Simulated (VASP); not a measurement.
# Pb (Fm-3m) in VASP: notebook

Pb is run at these levels: PBEsol; tasks: single point.

All numbers are computed with VASP 6.6.1; they aren't measurements. Logs are shortened: lines on timing, memory, paths and dates and some standing lists are left out, and cuts for length are marked.

## (1) The cell of the first run

Symmetry: Fm-3m, No. 225, cubic system. Conventional cell: a = 4.984 Å, b = 4.984 Å, c = 4.984 Å, α = 90.00°, β = 90.00°, γ = 90.00°. Pb (site symmetry m-3m) has 12 Pb at 3.52 Å within 4.6 Å.

## (2) Single point, PBEsol (30.94 Å³/atom)

INCAR

```
SYSTEM = Pb
PREC = Accurate
ENCUT = 500
EDIFF = 1E-6
ISMEAR = 0
SIGMA = 0.1
LREAL = .FALSE.
LASPH = .TRUE.
NELM = 120
ALGO = Normal
ISIF = 2
LWAVE = .FALSE.
LCHARG = .TRUE.
GGA = PS
LELF = .TRUE.
LVHAR = .TRUE.
NBANDS = 13
GGA_COMPAT = .FALSE.
```

KPOINTS

```
regular mesh
0
G
  14 14 14
  0 0 0
```

POSCAR

```
Pb
1.0
    0.0000000000      2.4918354841      2.4918354841
    2.4918354841      0.0000000000      2.4918354841
    2.4918354841      2.4918354841      0.0000000000
Pb
1
Direct
    0.0000000000      0.0000000000      0.0000000000
```

Potentials or basis: VASP PAW PBE potentials, release 64 (Pb_d).

Started as:

```
> cat potpaw_PBE.64/Pb_d/POTCAR > POTCAR
> mpirun -np 1 vasp_std > vasp.out
```

OUTCAR:

```text
SYSTEM = Pb
   PREC = Accurate
   ENCUT = 500
   EDIFF = 1E-6
   ISMEAR = 0
   LREAL = .FALSE.
   LASPH = .TRUE.
   NELM = 120
   ISIF = 2
   GGA = PS

 ion  position               nearest neighbor table
   1  0.000  0.000  0.000-

  LATTYP: Found a face centered cubic cell.
 ALAT       =     4.9836709682

  Lattice vectors:

 A1 = (   0.0000000000,   2.4918354841,   2.4918354841)
 A2 = (   2.4918354841,   0.0000000000,   2.4918354841)
 A3 = (   2.4918354841,   2.4918354841,   0.0000000000)

Analysis of symmetry for initial positions (statically):
=====================================================================
 Subroutine PRICEL returns:
 Original cell was already a primitive cell.

 Routine SETGRP: Setting up the symmetry group for a
 face centered cubic supercell.

 Subroutine GETGRP returns: Found 48 space group operations
 (whereof 48 operations were pure point group operations)
 out of a pool of 48 trial point group operations.

The static configuration has the point symmetry O_h .

Analysis of symmetry for dynamics (positions and initial velocities):
=====================================================================
 Subroutine PRICEL returns:
 Original cell was already a primitive cell.

 Routine SETGRP: Setting up the symmetry group for a
 face centered cubic supercell.

 Subroutine GETGRP returns: Found 48 space group operations
 (whereof 48 operations were pure point group operations)
 out of a pool of 48 trial point group operations.

The dynamic configuration has the point symmetry O_h .

 Subroutine INISYM returns: Found 48 space group operations
 (whereof 48 operations are pure point group operations),
 and found     1 'primitive' translations

----------------------------------------------------------------------------------------

                                     Primitive cell

  volume of cell :      30.9448

  direct lattice vectors                    reciprocal lattice vectors
     0.000000000  2.491835484  2.491835484    -0.200655301  0.200655301  0.200655301
     2.491835484  0.000000000  2.491835484     0.200655301 -0.200655301  0.200655301
     2.491835484  2.491835484  0.000000000     0.200655301  0.200655301 -0.200655301

  length of vectors
     3.523987537  3.523987537  3.523987537     0.347545177  0.347545177  0.347545177

  position of ions in fractional coordinates (direct lattice)
     0.000000000  0.000000000  0.000000000

  ion indices of the primitive-cell ions
   primitive index   ion index
                 1           1

----------------------------------------------------------------------------------------

 KPOINTS: regular mesh

Automatic generation of k-mesh.
 Grid dimensions read from file:
 generate k-points for:   14   14   14

 Generating k-lattice:

  Cartesian coordinates                     Fractional coordinates (reciprocal lattice)
    -0.014332522  0.014332522  0.014332522     0.071428571  0.000000000  0.000000000
     0.014332522 -0.014332522  0.014332522     0.000000000  0.071428571  0.000000000
     0.014332522  0.014332522 -0.014332522     0.000000000  0.000000000  0.071428571

  Length of vectors
     0.024824655  0.024824655  0.024824655

  Shift w.r.t. Gamma in fractional coordinates (k-lattice)
     0.000000000  0.000000000  0.000000000

 Subroutine IBZKPT returns following result:
 ===========================================

 Found    104 irreducible k-points:

 Following reciprocal coordinates:
            Coordinates               Weight
  0.000000  0.000000  0.000000      1.000000
  0.071429  0.000000  0.000000      8.000000
  0.142857  0.000000  0.000000      8.000000
  0.214286  0.000000  0.000000      8.000000
  0.285714  0.000000  0.000000      8.000000
  0.357143  0.000000  0.000000      8.000000
[... 16 lines left out ...]
  0.214286  0.142857  0.000000     24.000000
  0.285714  0.142857  0.000000     24.000000
 [... further k-points ...]
   k-points           NKPTS =    104   k-points in BZ     NKDIM =    104   number of bands    NBANDS=     13
   number of dos      NEDOS =    301   number of ions     NIONS =      1
   total plane-waves  NPLWV =  21952
   dimension x,y,z NGX =    28 NGY =   28 NGZ =   28
   dimension x,y,z NGXF=    56 NGYF=   56 NGZF=   56
   ions per type =               1
   NGX,Y,Z   is equivalent  to a cutoff of  13.21, 13.21, 13.21 a.u.
   NGXF,Y,Z  is equivalent  to a cutoff of  26.42, 26.42, 26.42 a.u.
 SYSTEM =  Pb
   PREC   = accura    normal or accurate (medium, high low for compatibility)
   ISTART =      0    job   : 0-new  1-cont  2-samecut
   ICHARG =      2    charge: 1-file 2-atom 10-const
   ISPIN  =      1    spin polarized calculation?
   LNONCOLLINEAR =      F non collinear calculations
   LSORBIT =      F    spin-orbit coupling
   LASPH  =      T    aspherical Exc in radial PAW
   ENCUT  =  500.0 eV  36.75 Ry    6.06 a.u.   6.43  6.43  6.43*2*pi/ulx,y,z
   NELM   =    120;   NELMIN=  2; NELMDL= -5     # of ELM steps
   EDIFF  = 0.1E-05   stopping-criterion for ELM
   LREAL  =      F    real-space projection
   EDIFFG = 0.1E-04   stopping-criterion for IOM
   NSW    =      0    number of steps for IOM
   IBRION =     -1    ionic relax: 0-MD 1-quasi-New 2-CG
   NFREE  =      0    steps in history (QN), initial steepest desc. (CG)
   ISIF   =      2    stress and relaxation
   ISYM   =      2    0-nonsym 1-usesym 2-fastsym
   POTIM  = 0.5000    time-step for ionic-motion
   TEBEG  =    0.0;   TEEND  =   0.0 temperature during run
   PSTRESS=    0.0 pullay stress
   NELECT =      14.0000    total number of electrons
   NUPDOWN=      -1.0000    fix difference up-down
   EMIN   =  10.00;   EMAX   =-10.00  energy-range for DOS
   EFERMI =   0.00;   METHOD = LEGACY
   ISMEAR =     0;   SIGMA  =   0.10  broadening in eV -4-tet -1-fermi 0-gaus
   EFERMI_NEDOS =   21; number of points for ismear=-14 and -15
   IALGO  =     38    algorithm
   IMIX   =      4    mixing-type and parameters
     AMIX     =   0.40;   BMIX     =  1.00
     AMIX_MAG =   1.60;   BMIX_MAG =  1.00
  volume/ion in A,a.u.               =      30.94       208.83
  Fermi-wavevector in a.u.,A,eV,Ry     =   1.256767  2.374945 21.489907  1.579464
  Thomas-Fermi vector in A             =   2.390459
   LORBIT       =      0    0 simple, 1 ext, 2 COOP (PROOUT), +10 PAW based schemes
   GGA     = PS    functional components
   LHFCALC =     F    Hartree Fock is set to
   AEXX    =    0.0000 exact exchange contribution
   IVDW    =     0    specifies the selected vdW correction
   LEPSILON=     F    determine dielectric tensor
   LRPA    =     F    only Hartree local field effects (RPA)
 non-spin polarized calculation
 Gauss-broadening in eV      SIGMA  =   0.10
  energy-cutoff  :      500.00
  volume of cell :       30.94
 maximum number of plane-waves:       801
 NGX is ok and might be reduce to    28

 number of electron      14.0000000 magnetization

 Free energy of the ion-electron system (eV)
  ---------------------------------------------------
  ext. energy  EPLUGINS =         0.00000000
  ---------------------------------------------------
  free energy    TOTEN  =        -3.99995731 eV

  energy without entropy =       -3.99773799  energy(sigma->0) =       -3.99884765

 E-fermi :   6.8917     XC(G=0): -10.2438

 val. band max:        6.8797494454   @ k =   0.3571   0.2143   0.0000
 cond. band min:       6.9125161863   @ k =  -0.2857   0.2857   0.0714
 fundamental gap:      0.0327667409
 Fermi energy:         6.8917116526

 k-point     1 :       0.0000    0.0000    0.0000
  band No.  band energies     occupation
      1     -10.0966      2.00000
      2     -10.0966      2.00000
      3     -10.0966      2.00000
      4      -9.9632      2.00000
      5      -9.9632      2.00000
      6      -4.7554      2.00000
      7      14.1284      0.00000
      8      14.1284      0.00000
      9      14.1284      0.00000
     10      16.6256      0.00000
     11      17.9328      0.00000
     12      19.2057      0.00000
     13      19.2057      0.00000

 k-point     2 :       0.0714    0.0000    0.0000
  band No.  band energies     occupation
      1     -10.0967      2.00000
      2     -10.0896      2.00000
      3     -10.0896      2.00000
      4      -9.9638      2.00000
      5      -9.9638      2.00000
      6      -4.6592      2.00000
      7      12.9538      0.00000
      8      14.0073      0.00000
      9      14.0073      0.00000
     10      16.3774      0.00000
     11      18.4863      0.00000
     12      19.4217      0.00000
     13      19.4217      0.00000

 k-point     3 :       0.1429    0.0000    0.0000
  band No.  band energies     occupation
      1     -10.0977      2.00000
      2     -10.0735      2.00000
      3     -10.0735      2.00000
      4      -9.9613      2.00000
      5      -9.9613      2.00000
      6      -4.3705      2.00000
      7      10.8241      0.00000
      8      13.6995      0.00000
      9      13.6995      0.00000
     10      16.0633      0.00000
     11      19.3641      0.00000
     12      19.8596      0.00000
     13      19.9080      0.00000

 k-point     4 :       0.2143    0.0000    0.0000
  band No.  band energies     occupation
      1     -10.1010      2.00000
      2     -10.0627      2.00000
      3     -10.0627      2.00000
      4      -9.9448      2.00000
      5      -9.9448      2.00000
      6      -3.8916      2.00000
      7       8.6351      0.00000
      8      13.3111      0.00000
      9      13.3111      0.00000
     10      15.8347      0.00000
     11      18.7386      0.00000
     12      19.4278      0.00000
     13      19.4278      0.00000

 k-point     5 :       0.2857    0.0000    0.0000
  band No.  band energies     occupation
      1     -10.1069      2.00000
      2     -10.0654      2.00000
      3     -10.0654      2.00000
      4      -9.9112      2.00000
      5      -9.9112      2.00000
      6      -3.2345      2.00000
      7       6.5863      1.99998
      8      12.9293      0.00000
      9      12.9293      0.00000
     10      15.7196      0.00000
     11      17.8398      0.00000
     12      18.7946      0.00000
     13      18.7946      0.00000

 k-point     6 :       0.3571    0.0000    0.0000
  band No.  band energies     occupation
      1     -10.1141      2.00000
      2     -10.0747      2.00000
      3     -10.0747      2.00000
      4      -9.8737      2.00000
      5      -9.8737      2.00000
      6      -2.4406      2.00000
      7       4.7763      2.00000
      8      12.6147      0.00000
      9      12.6147      0.00000
     10      15.7253      0.00000
     11      17.1041      0.00000
     12      18.3263      0.00000
     13      18.3263      0.00000

 k-point     7 :       0.4286    0.0000    0.0000
  band No.  band energies     occupation
      1     -10.1199      2.00000
      2     -10.0829      2.00000
      3     -10.0829      2.00000
      4      -9.8456      2.00000
      5      -9.8456      2.00000
      6      -1.6430      2.00000
      7       3.3620      2.00000
      8      12.4087      0.00000
      9      12.4087      0.00000
     10      15.8560      0.00000
     11      16.5359      0.00000
     12      18.0441      0.00000
     13      18.0441      0.00000
[... 193 lines left out ...]
 k-point    20 :      -0.1429    0.0714    0.0000
  band No.  band energies     occupation
      1     -10.1009      2.00000
      2     -10.0629      2.00000
      3     -10.0607      2.00000
      4      -9.9748      2.00000
      5      -9.9423      2.00000
      6      -4.1465      2.00000
      7      10.0602      0.00000
      8      12.2047      0.00000
      9      14.0989      0.00000
     10      16.4687      0.00000
     11      18.6295      0.00000
     12      19.2392      0.00000
     13      19.3200      0.00000

 k-point    21 :      -0.0714    0.0714    0.0000
  band No.  band energies     occupation
      1     -10.0997      2.00000
      2     -10.0810      2.00000
      3     -10.0743      2.00000
      4      -9.9715      2.00000
      5      -9.9563      2.00000
      6      -4.4989      2.00000
      7      11.9730      0.00000
      8      12.9469      0.00000
      9      14.2153      0.00000
     10      16.4089      0.00000
     11      18.6393      0.00000
     12      19.3204      0.00000
     13      19.7965      0.00000

 k-point    22 :       0.1429    0.1429    0.0000
  band No.  band energies     occupation
      1     -10.1260      2.00000
      2     -10.0442      2.00000
      3     -10.0442      2.00000
      4      -9.9951      2.00000
      5      -9.9414      2.00000
      6      -4.2426      2.00000
      7      11.7137      0.00000
      8      12.4609      0.00000
      9      12.4609      0.00000
     10      15.4060      0.00000
     11      17.2981      0.00000
     12      21.2558      0.00000
     13      21.3246      0.00000

 k-point    23 :       0.2143    0.1429    0.0000
  band No.  band energies     occupation
      1     -10.1349      2.00000
      2     -10.0290      2.00000
      3     -10.0221      2.00000
      4      -9.9998      2.00000
      5      -9.9263      2.00000
      6      -3.8912      2.00000
      7      10.0485      0.00000
      8      11.9175      0.00000
      9      12.2080      0.00000
     10      15.4328      0.00000
     11      16.4286      0.00000
     12      20.8595      0.00000
     13      21.8254      0.00000

 k-point    24 :       0.2857    0.1429    0.0000
  band No.  band energies     occupation
      1     -10.1352      2.00000
      2     -10.0413      2.00000
      3     -10.0146      2.00000
      4      -9.9746      2.00000
      5      -9.8974      2.00000
      6      -3.3548      2.00000
      7       8.0612      0.00000
      8      11.5099      0.00000
      9      11.7332      0.00000
     10      15.2462      0.00000
     11      16.8094      0.00000
     12      20.4161      0.00000
     13      21.1570      0.00000

 [... further k-points ...]
[... 5 lines left out ...]
  --------------------------------------------------------------------------------------
  -------------------------------------------------------------------------------------
  Total       -0.2668101     -0.2668101     -0.2668101     -0.0000000     -0.0000000      0.0000000
  in kB      -13.8141687    -13.8141687    -13.8141687     -0.0000000     -0.0000000      0.0000000
  external PRESSURE =     -13.8141687 kB  Pullay stress =       0.0000000 kB

 VOLUME and BASIS-vectors are now :
 -----------------------------------------------------------------------------
  energy-cutoff  :      500.00
  volume of cell :       30.94
      direct lattice vectors                 reciprocal lattice vectors
     0.000000000  2.491835484  2.491835484    -0.200655301  0.200655301  0.200655301
     2.491835484  0.000000000  2.491835484     0.200655301 -0.200655301  0.200655301
     2.491835484  2.491835484  0.000000000     0.200655301  0.200655301 -0.200655301

 POSITION                                       TOTAL-FORCE (eV/Angst)
 -----------------------------------------------------------------------------------
      0.00000      0.00000      0.00000         0.000000      0.000000      0.000000
 -----------------------------------------------------------------------------------
    total drift:                               -0.000000     -0.000000     -0.000000

  FREE ENERGIE OF THE ION-ELECTRON SYSTEM (eV)
  ---------------------------------------------------
  free  energy   TOTEN  =        -3.9999573137 eV

  energy  without entropy=       -3.9977379900  energy(sigma->0) =       -3.99884765
```

Wall time 22 s (1 thread of Intel Xeon (Emerald Rapids), shared host); peak memory 0.18 GiB.

What came out:

| Item | Value |
| --- | --- |
| Free energy | -4.0000 eV |
| Pressure | -1.4 GPa |
| Band gap on the k mesh | zero (bands 7 and 8 overlap by 8.78 eV) |

Caveat: the PAW data sets were made with another functional, which shifts forces and pressure a little; spin-orbit coupling is left out, which moves the levels of the heavy elements.

(Continued in part 2 of 2.)

The gap in the log of VASP goes by the Fermi energy; the results here count the filled bands.